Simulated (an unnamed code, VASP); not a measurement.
## Zr2CO2 in VASP and in the unnamed code

The input INCAR:

```
SYSTEM = Zr2CO2
PREC = Accurate ; ENCUT = 520
EDIFF = 1E-6 ; ISMEAR = 0
SIGMA = 0.04 ; LREAL = .False.
LASPH = .True. ; NELM = 120
ALGO = Normal ; ISIF = 2
LWAVE = .False. ; LCHARG = .True.
LDIPOL = .True. ; IDIPOL = 3
DIPOL = 0.5 0.5 0.616 ; GGA = PS
IVDW = 12 ; LELF = .True.
LVHAR = .True. ; LVACPOTAV = .True.
NBANDS = 28 ; GGA_COMPAT = .False.
NELMDL = -8
```

File KPOINTS:

```
regular mesh
0
Gamma
  12 12 1
  0 0 0
```

File POSCAR:

```
Zr2CO2
1.0
    3.2202049051      0.0000000000      0.0000000000
   -1.6101024525      2.7887792532      0.0000000000
    0.0000000000      0.0000000000     26.0000000000
O Zr C
2 2 1
Direct
    0.0000000000      0.0000000000      0.5267755763
    0.3333333333      0.6666666667      0.7059644256
    0.3333333333      0.6666666667      0.5627245880
    0.0000000000      0.0000000000      0.6697234428
    0.6666666667      0.3333333333      0.6162061993
```

Input for the unnamed code:

```yaml
crystal:
  lattice:
    - [3.2202049051, 0.0, 0.0]
    - [-1.6101024525, 2.7887792532, 0.0]
    - [0.0, 0.0, 26.0]
  atoms:
    - { symbol: O, position: [0.0, 0.0, 0.5267755763] }
    - { symbol: Zr, position: [0.3333333333, 0.6666666667, 0.562724588] }
    - { symbol: C, position: [0.6666666667, 0.3333333333, 0.6162061993] }
    - { symbol: Zr, position: [0.0, 0.0, 0.6697234428] }
    - { symbol: O, position: [0.3333333333, 0.6666666667, 0.7059644256] }
basis:
  ecutwfc: 420
kpoints:
  mp_grid: { grid: [12, 12, 1] }
hamiltonian:
  xc: pbesol
  dispersion: d3bj
  pseudopotentials: { kind: paw, paw: { folder: soft_1 } }
scf:
  occupations: { method: gaussian, width: 0.04 }
  n_extra_bands: 7
  max_iter: 160
output:
  forces: true
  eigenvalues: true
  write_density: true
  write_potential: true
  elf: true
  volumetric_format: npy
efield:
  axis: 3
  dipole_correction: true
```

Alike in both runs: task single point; functional PBEsol; dispersion D3(BJ); k mesh 12 × 12 × 1; occupations gaussian, width 0.04 eV; no spin polarisation.

```csv
,VASP,unnamed code
version,VASP 6.6.1,unnamed code
potentials or method,"VASP PAW PBE potentials, release 64 (O, Zr_sv, C)","scalar-relativistic, plane waves, PAW"
plane-wave cutoff (eV),520,420
valence electrons in the cell,40,40
```

|  | VASP | unnamed code | unnamed code less VASP |
| --- | --- | --- | --- |
| gap on the k mesh at the Fermi level (eV) | 0.80 | 0.80 | +0.001 |
| least direct gap on the mesh (eV) | 1.76 | 1.76 | +0.002 |
| rms of the force components (eV/Å) | 0.044 | 0.033 | -0.0107 |

VASP's potentials were made for PBE, not for PBEsol, and the unnamed code warns of the same on its side. The unnamed code's warnings: xc potential rough in thin density.

Time and hardware:

|  | VASP | unnamed code |
| --- | --- | --- |
| wall time | not given | 2.6 s |
| run on | 1 core | 2 threads |
| processor | AMD EPYC 7R13 (Zen 3) | AMD EPYC 9R45 (Zen 5) |
| launch command | `mpirun -np 1 vasp_std > vasp.out` | `dft run input.yaml --threads 2 --pin off --max-ram 5120MiB --backend cpu --events-out ev --progress --plain --runs-dir out` |

Each time is that of a single run on a host shared with other jobs, which can slow it. A run may also have computed things that aren't shown. The unnamed code was a development build.
